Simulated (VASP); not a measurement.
# Ag (Fd-3m) in VASP: notebook

Ag is run at these levels: LDA; tasks: relaxation of cell and atoms, single point.

All numbers are computed with VASP 6.6.1; they aren't measurements. Logs are shortened: lines on timing, memory, paths and dates and some standing lists are left out, and cuts for length are marked.

## (1) The cell of the first run

It takes space group Fd-3m (No. 227, cubic). Conventional cell: a = 5.428 Å, b = 5.428 Å, c = 5.428 Å, α = 90.00°, β = 90.00°, γ = 90.00°. Ag (site symmetry -43m) has 4 Ag at 2.35 Å within 3.1 Å.

This isn't the form of Ag at room conditions, which is fcc.

## (2) Relaxation of cell and atoms, LDA

INCAR

```
SYSTEM = Ag
  PREC = Accurate
  ENCUT = 500
  EDIFF = 1E-7
  ISMEAR = -1
  SIGMA = 0.05
  LREAL = .FALSE.
  LASPH = .TRUE.
  NELM = 120
  ALGO = Normal
  ISIF = 3
  LWAVE = .FALSE.
  LCHARG = .FALSE.
  IBRION = 2
  NSW = 60
  EDIFFG = -0.005
  GGA_COMPAT = .FALSE.
  NELMIN = 4
```

KPOINTS

```
regular mesh
0
G
  13 13 13
  0 0 0
```

POSCAR

```
Ag
1.0
    0.0000000000      2.7139651382      2.7139651382
    2.7139651382      0.0000000000      2.7139651382
    2.7139651382      2.7139651382      0.0000000000
Ag
2
Direct
   -0.1250000000     -0.1250000000     -0.1250000000
    0.1250000000      0.1250000000      0.1250000000
```

Potentials or basis: VASP PAW LDA potentials, release 64 (Ag).

On the command line:

```
$ cat potpaw_LDA.64/Ag/POTCAR > POTCAR
$ mpirun -np 1 vasp_std > vasp.out
```

OUTCAR:

```text
SYSTEM = Ag
   PREC = Accurate
   ENCUT = 500
   EDIFF = 1E-7
   ISMEAR = -1
   LREAL = .FALSE.
   LASPH = .TRUE.
   NELM = 120
   ISIF = 3
   IBRION = 2
   NSW = 60
   EDIFFG = -0.005
   NELMIN = 4

 ion  position               nearest neighbor table
   1  0.875  0.875  0.875-   2 2.35   2 2.35   2 2.35   2 2.35
   2  0.125  0.125  0.125-   1 2.35   1 2.35   1 2.35   1 2.35

  LATTYP: Found a face centered cubic cell.
 ALAT       =     5.4279302764

  Lattice vectors:

 A1 = (   0.0000000000,   2.7139651382,   2.7139651382)
 A2 = (   2.7139651382,   0.0000000000,   2.7139651382)
 A3 = (   2.7139651382,   2.7139651382,   0.0000000000)

Analysis of symmetry for initial positions (statically):
=====================================================================
 Subroutine PRICEL returns:
 Original cell was already a primitive cell.

 Routine SETGRP: Setting up the symmetry group for a
 face centered cubic supercell.

 Subroutine GETGRP returns: Found 48 space group operations
 (whereof 12 operations were pure point group operations)
 out of a pool of 48 trial point group operations.

The static configuration has the point symmetry D_3d.
 The point group associated with its full space group is O_h .

Analysis of symmetry for dynamics (positions and initial velocities):
=====================================================================
 Subroutine PRICEL returns:
 Original cell was already a primitive cell.

 Routine SETGRP: Setting up the symmetry group for a
 face centered cubic supercell.

 Subroutine GETGRP returns: Found 48 space group operations
 (whereof 12 operations were pure point group operations)
 out of a pool of 48 trial point group operations.

The dynamic configuration has the point symmetry D_3d.
 The point group associated with its full space group is O_h .

 Subroutine INISYM returns: Found 48 space group operations
 (whereof 12 operations are pure point group operations),
 and found     1 'primitive' translations

----------------------------------------------------------------------------------------

                                     Primitive cell

  volume of cell :      39.9800

  direct lattice vectors                    reciprocal lattice vectors
     0.000000000  2.713965138  2.713965138    -0.184232285  0.184232285  0.184232285
     2.713965138  0.000000000  2.713965138     0.184232285 -0.184232285  0.184232285
     2.713965138  2.713965138  0.000000000     0.184232285  0.184232285 -0.184232285

  length of vectors
     3.838126306  3.838126306  3.838126306     0.319099679  0.319099679  0.319099679

  position of ions in fractional coordinates (direct lattice)
     0.875000000  0.875000000  0.875000000
     0.125000000  0.125000000  0.125000000

  ion indices of the primitive-cell ions
   primitive index   ion index
                 1           1
                 2           2

----------------------------------------------------------------------------------------

 KPOINTS: regular mesh

Automatic generation of k-mesh.
 Grid dimensions read from file:
 generate k-points for:   13   13   13

 Generating k-lattice:

  Cartesian coordinates                     Fractional coordinates (reciprocal lattice)
    -0.014171714  0.014171714  0.014171714     0.076923077  0.000000000  0.000000000
     0.014171714 -0.014171714  0.014171714     0.000000000  0.076923077  0.000000000
     0.014171714  0.014171714 -0.014171714     0.000000000  0.000000000  0.076923077

  Length of vectors
     0.024546129  0.024546129  0.024546129

  Shift w.r.t. Gamma in fractional coordinates (k-lattice)
     0.000000000  0.000000000  0.000000000

 Subroutine IBZKPT returns following result:
 ===========================================

 Found     84 irreducible k-points:

 Following reciprocal coordinates:
            Coordinates               Weight
  0.000000  0.000000  0.000000      1.000000
  0.076923  0.000000  0.000000      8.000000
  0.153846  0.000000  0.000000      8.000000
  0.230769  0.000000  0.000000      8.000000
  0.307692  0.000000  0.000000      8.000000
  0.384615  0.000000  0.000000      8.000000
[... 16 lines left out ...]
  0.384615  0.153846  0.000000     24.000000
  0.461538  0.153846  0.000000     24.000000
 [... further k-points ...]
   k-points           NKPTS =     84   k-points in BZ     NKDIM =     84   number of bands    NBANDS=     15
   number of dos      NEDOS =    301   number of ions     NIONS =      2
   total plane-waves  NPLWV =  21952
   dimension x,y,z NGX =    28 NGY =   28 NGZ =   28
   dimension x,y,z NGXF=    56 NGYF=   56 NGZF=   56
   ions per type =               2
   NGX,Y,Z   is equivalent  to a cutoff of  12.13, 12.13, 12.13 a.u.
   NGXF,Y,Z  is equivalent  to a cutoff of  24.26, 24.26, 24.26 a.u.
 SYSTEM =  Ag
   PREC   = accura    normal or accurate (medium, high low for compatibility)
   ISTART =      0    job   : 0-new  1-cont  2-samecut
   ICHARG =      2    charge: 1-file 2-atom 10-const
   ISPIN  =      1    spin polarized calculation?
   LNONCOLLINEAR =      F non collinear calculations
   LSORBIT =      F    spin-orbit coupling
   LASPH  =      T    aspherical Exc in radial PAW
   ENCUT  =  500.0 eV  36.75 Ry    6.06 a.u.   7.00  7.00  7.00*2*pi/ulx,y,z
   NELM   =    120;   NELMIN=  4; NELMDL= -5     # of ELM steps
   EDIFF  = 0.1E-06   stopping-criterion for ELM
   LREAL  =      F    real-space projection
   EDIFFG = -.5E-02   stopping-criterion for IOM
   NSW    =     60    number of steps for IOM
   IBRION =      2    ionic relax: 0-MD 1-quasi-New 2-CG
   NFREE  =      1    steps in history (QN), initial steepest desc. (CG)
   ISIF   =      3    stress and relaxation
   ISYM   =      2    0-nonsym 1-usesym 2-fastsym
   POTIM  = 0.5000    time-step for ionic-motion
   TEBEG  =    0.0;   TEEND  =   0.0 temperature during run
   PSTRESS=    0.0 pullay stress
   NELECT =      22.0000    total number of electrons
   NUPDOWN=      -1.0000    fix difference up-down
   EMIN   =  10.00;   EMAX   =-10.00  energy-range for DOS
   EFERMI =   0.00;   METHOD = LEGACY
   ISMEAR =    -1;   SIGMA  =   0.05  broadening in eV -4-tet -1-fermi 0-gaus
   EFERMI_NEDOS =   21; number of points for ismear=-14 and -15
   IALGO  =     38    algorithm
   IMIX   =      4    mixing-type and parameters
     AMIX     =   0.40;   BMIX     =  1.00
     AMIX_MAG =   1.60;   BMIX_MAG =  1.00
  volume/ion in A,a.u.               =      19.99       134.90
  Fermi-wavevector in a.u.,A,eV,Ry     =   1.341533  2.535130 24.486563  1.799712
  Thomas-Fermi vector in A             =   2.469759
   LORBIT       =      0    0 simple, 1 ext, 2 COOP (PROOUT), +10 PAW based schemes
   GGA     = CA    functional components
   LHFCALC =     F    Hartree Fock is set to
   AEXX    =    0.0000 exact exchange contribution
   IVDW    =     0    specifies the selected vdW correction
   LEPSILON=     F    determine dielectric tensor
   LRPA    =     F    only Hartree local field effects (RPA)
 conjugate gradient relaxation of ions
 non-spin polarized calculation
  energy-cutoff  :      500.00
  volume of cell :       39.98
 maximum number of plane-waves:      1026
   NGX = 13   NGY = 13   NGZ = 13

--------------------------------------- Ionic step        1  -------------------------------------------

 number of electron      22.0000009 magnetization

 Free energy of the ion-electron system (eV)
  ---------------------------------------------------
  ext. energy  EPLUGINS =         0.00000000
  ---------------------------------------------------
  free energy    TOTEN  =        -4.63544867 eV

  energy without entropy =       -4.62847895  energy(sigma->0) =       -4.63196381

 E-fermi :   6.2616     XC(G=0): -11.3475

 val. band max:        6.2530968894   @ k =  -0.3077   0.3846   0.1538
 cond. band min:       6.2751842532   @ k =  -0.3846   0.3077   0.0769
 fundamental gap:      0.0220873638
 Fermi energy:         6.2616074830

 k-point     1 :       0.0000    0.0000    0.0000
  band No.  band energies     occupation
      1      -0.5443      2.00000
      2       0.0813      2.00000
      3       0.0813      2.00000
      4       0.2240      2.00000
      5       0.2240      2.00000
      6       0.2240      2.00000
      7       2.4507      2.00000
      8       2.4507      2.00000
      9       2.4507      2.00000
     10       3.7417      2.00000
     11       3.7417      2.00000
     12      17.7976      0.00000
     13      17.7976      0.00000
     14      17.7976      0.00000
     15      18.1698      0.00000
[... 472 lines left out ...]
 POSITION                                       TOTAL-FORCE (eV/Angst)
 -----------------------------------------------------------------------------------
      5.55804      5.55804      5.55804        -0.000000      0.000000      0.000000
      0.79401      0.79401      0.79401         0.000000     -0.000000     -0.000000
 -----------------------------------------------------------------------------------
    total drift:                                0.000000      0.000000     -0.000000

  FREE ENERGIE OF THE ION-ELECTRON SYSTEM (eV)
  ---------------------------------------------------
  free  energy   TOTEN  =        -5.1498376525 eV

  energy  without entropy=       -5.1449982063  energy(sigma->0) =       -5.14741793

--------------------------------------- Ionic step        3  -------------------------------------------

 number of electron      22.0000018 magnetization

 Free energy of the ion-electron system (eV)
  ---------------------------------------------------
  ext. energy  EPLUGINS =         0.00000000
  ---------------------------------------------------
  free energy    TOTEN  =        -5.44871319 eV

  energy without entropy =       -5.44307641  energy(sigma->0) =       -5.44589480

 E-fermi :   3.3655     XC(G=0):  -9.9560

 val. band max:        3.3653314779   @ k =  -0.4615   0.1538   0.0769
 cond. band min:       3.5558395168   @ k =  -0.3077   0.4615   0.2308
 fundamental gap:      0.1905080389
 Fermi energy:         3.3655432307

 k-point     1 :       0.0000    0.0000    0.0000
  band No.  band energies     occupation
      1      -1.8995      2.00000
      2      -1.4533      2.00000
      3      -1.4533      2.00000
      4      -1.4381      2.00000
      5      -1.4381      2.00000
      6      -1.4381      2.00000
      7       0.1154      2.00000
      8       0.1154      2.00000
      9       0.1154      2.00000
     10       0.8814      2.00000
     11       0.8814      2.00000
     12      12.8393      0.00000
     13      12.8393      0.00000
     14      12.8393      0.00000
     15      13.4567      0.00000
[... 436 lines left out ...]
 POSITION                                       TOTAL-FORCE (eV/Angst)
 -----------------------------------------------------------------------------------
      5.18715      5.18715      5.18715        -0.000000      0.000000     -0.000000
      0.74102      0.74102      0.74102         0.000000     -0.000000      0.000000
 -----------------------------------------------------------------------------------
    total drift:                                0.000000      0.000000     -0.000000

  FREE ENERGIE OF THE ION-ELECTRON SYSTEM (eV)
  ---------------------------------------------------
  free  energy   TOTEN  =        -5.4487131910 eV

  energy  without entropy=       -5.4430764066  energy(sigma->0) =       -5.44589480

 reached required accuracy - stopping structural energy minimisation
```

Run time: 97 s. Hardware: 1 thread of Intel Xeon (Emerald Rapids), shared host; peak memory 0.17 GiB.

Results:

```yaml
Free_energy: -5.4487 eV
Relaxed_volume: 26.04 Å³/atom
Relaxed_cell: a = 4.192 Å, b = 4.192 Å, c = 4.192 Å, α = 60.00°, β = 60.00°, γ = 60.00°
Space_group_after_relaxing_to_0.1_Å: Fd-3m (No. 227)
Energy_gained_by_relaxing: 406.6 meV/atom
Ionic_steps: 3
Pressure_after_relaxing: 0.0 GPa
Band_gap_on_the_k_mesh: zero (bands 11 and 12 overlap by 0.92 eV)
```

The path:
```tsv
step	energy change (eV)	largest force (eV/Å)	pressure (GPa)	volume (Å³)
1	0.0000	0.0000	28.29	39.98
2	-0.5144	0.0000	-6.38	64.07
3	-0.8133	0.0000	-0.02	52.08
```

Final structure:
```
CELL_PARAMETERS angstrom
0.00000 2.96409 2.96409
2.96409 0.00000 2.96409
2.96409 2.96409 0.00000
ATOMIC_POSITIONS crystal
Ag 0.87500 0.87500 0.87500
Ag 0.12500 0.12500 0.12500
```

Caveat: the volume moved by over 15 % at a fixed basis, so the end points are rough.

## (3) Single point, LDA

This run uses another cell than the first one, of 23.46 Å³/atom.

INCAR

```
SYSTEM = Ag
  ALGO = Normal
  EDIFF = 1E-6
  ENCUT = 500
  GGA_COMPAT = .False.
  ISIF = 2
  ISMEAR = 1
  LASPH = .True.
  LCHARG = .False.
  LREAL = .False.
  LWAVE = .False.
  NBANDS = 18
  NELM = 120
  PREC = Accurate
  SIGMA = 0.1
```

KPOINTS

```
k-points
0
Gamma
  13 13 13
  0 0 0
```

POSCAR

```
Ag
1.0
    0.0000000000      2.8628095849      2.8628095849
    2.8628095849      0.0000000000      2.8628095849
    2.8628095849      2.8628095849      0.0000000000
Ag
2
Direct
   -0.1250000000     -0.1250000000     -0.1250000000
    0.1250000000      0.1250000000      0.1250000000
```

Potentials or basis: VASP PAW LDA potentials, release 64 (Ag).

On the command line:

```
$ cat potpaw_LDA.64/Ag/POTCAR > POTCAR
$ mpirun -np 1 vasp_std > vasp.out
```

Wall time 48 s (1 thread of Intel Xeon 8481C, shared host); peak memory 0.18 GiB.

It converged, with:

```yaml
Free_energy: -5.3410 eV
Pressure: 7.3 GPa
Band_gap_on_the_k_mesh: zero (bands 11 and 12 overlap by 1.01 eV)
```

Levels at points of the mesh, in eV from the Fermi level:
| k point | band 9 | band 10 | band 11 | band 12 | band 13 | band 14 |
| --- | --- | --- | --- | --- | --- | --- |
| (0.00, 0.00, 0.00) | -3.42 | -2.47 | -2.47 | 10.28 | 10.28 | 10.28 |

Caveat: the cell stands under pressure.

## (4) Single point, LDA (10.43 Å³/atom)

This run uses another cell than the first one, of 10.43 Å³/atom.

INCAR

```
PREC = Accurate ; ENCUT = 500
EDIFF = 1E-6 ; ISMEAR = -1
SIGMA = 0.05 ; LREAL = False
LASPH = True ; NELM = 120
ALGO = Normal ; ISIF = 2
LWAVE = False ; LCHARG = False
NBANDS = 18 ; GGA_COMPAT = False
```

KPOINTS

```
Automatic mesh
0
Gamma
  13 13 13
```

POSCAR

```
Ag
1.0
    0.0000000000      2.1847326037      2.1847326037
    2.1847326037      0.0000000000      2.1847326037
    2.1847326037      2.1847326037      0.0000000000
Ag
2
Direct
   -0.1250000000     -0.1250000000     -0.1250000000
    0.1250000000      0.1250000000      0.1250000000
```

On the command line:

```
$ cat potpaw_LDA.64/Ag/POTCAR > POTCAR
$ mpirun -np 1 vasp_std > vasp.out
```

Wall time 32 s (1 thread of Intel Xeon 8481C, shared host); peak memory 0.14 GiB.

Results (log left out):

* Free energy: 14.1495 eV
* Pressure: 465.5 GPa
* Band gap on the k mesh: zero (bands 11 and 12 overlap by 0.75 eV)

Levels at points of the mesh, in eV from the Fermi level:
```csv
k point,band 8,band 9,band 10,band 11,band 12,band 13,band 14,band 15
"(0.00, 0.00, 0.00)",-7.01,-7.01,-3.00,-3.00,12.74,12.96,12.96,12.96
```

Caveat: atoms lie so close that the PAW spheres overlap strongly, which falsifies energies and pressures; the cell stands under pressure.

## (5) Single point, LDA (10.43 Å³/atom)

This run uses another cell than the first one, of 10.43 Å³/atom.

INCAR

```
ALGO = Normal
EDIFF = 1E-6
ENCUT = 500
GGA = CA
GGA_COMPAT = F
ISIF = 2
ISMEAR = -1
LASPH = T
LCHARG = T
LELF = T
LREAL = F
LVHAR = T
LWAVE = F
NBANDS = 18
NELM = 120
PREC = Accurate
SIGMA = 0.05
```

KPOINTS

```
k-points
0
Gamma
  13 13 13
```

POSCAR is that of step 4.

On the command line:

```
$ cat potpaw_LDA.64/Ag/POTCAR > POTCAR
$ mpirun -np 1 vasp_std > vasp.out
```

Wall time 11 s (1 thread of Intel Xeon (Emerald Rapids), shared host); peak memory 0.14 GiB.

Results (log left out):

| Quantity | Value |
| --- | --- |
| Free energy | 14.1495 eV |
| Pressure | 465.5 GPa |
| Band gap on the k mesh | zero (bands 11 and 12 overlap by 0.75 eV) |

Levels at points of the mesh, in eV from the Fermi level:
```csv
k point,band 9,band 10,band 11,band 12,band 13,band 14
"(0.00, 0.00, 0.00)",-7.01,-3.00,-3.00,12.74,12.96,12.96
```

Caveat: atoms lie so close that the PAW spheres overlap strongly, which falsifies energies and pressures; the cell stands under pressure.

## (6) Summary

| task | cell | smearing | gap on the mesh (eV) | pressure (GPa) |
| --- | --- | --- | --- | --- |
| relaxation of cell and atoms | relaxed from a = 3.838 Å, angles 60.0°, 2 atoms | fermi-dirac 0.05 eV | none | 0.0 |
| single point | a = 4.049 Å, angles 60.0°, 2 atoms | methfessel-paxton 0.1 eV | none | 7.3 |
| single point | a = 3.090 Å, angles 60.0°, 2 atoms | fermi-dirac 0.05 eV | none | 465.5 |

Alike in all rows: level LDA; potentials or basis VASP PAW LDA potentials, release 64 (Ag); no spin polarisation; k mesh 13 × 13 × 13; cutoff (eV) 500.

Caveats: the cell stands under pressure (at least some runs); the volume moved by over 15 % at a fixed basis, so the end points are rough (at least some runs); atoms lie so close that the PAW spheres overlap strongly, which falsifies energies and pressures (at least some runs).

Total energies depend on the potentials used, so only differences within one code and one set of settings carry meaning.

The gap in the log of VASP goes by the Fermi energy; the results here count the filled bands.